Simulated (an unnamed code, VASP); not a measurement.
# VCd2 in VASP and in the unnamed code

```xyz
6
Lattice="0.0000 4.0643 4.0643 4.0643 0.0000 4.0643 4.0643 4.0643 0.0000" Properties=species:S:1:pos:R:3 pbc="T T T"
V     0.0000    0.0000    0.0000
V     2.0322    2.0322    2.0322
Cd    5.0804    5.0804    5.0804
Cd    5.0804    3.0482    3.0482
Cd    3.0482    3.0482    5.0804
Cd    3.0482    5.0804    3.0482
```

Alike in both runs: task single point; functional r2SCAN; k mesh 7 × 7 × 7; no spin polarisation.

|  | VASP | unnamed code |
| --- | --- | --- |
| version | VASP 6.6.1 | unnamed code |
| potentials or method | VASP PAW PBE potentials, release 64 (V_sv, Cd) | PAW plane waves |
| plane-wave cutoff (eV) | 550 | 500 |
| occupations | fermi-dirac, width 0.1 eV | fermi-dirac |
| valence electrons in the cell | 74 | 106 |

The unnamed code gave:

```
pressure (GPa) : -12.1
```

Task: What did VASP give for the same quantities?

Result: Pressure (GPa): -11.7.

VASP's potentials were made for PBE, not for r2SCAN. VASP's potentials hold 74 valence electrons a cell and the unnamed code's 106, so a difference there can come from the potentials and not from the codes.
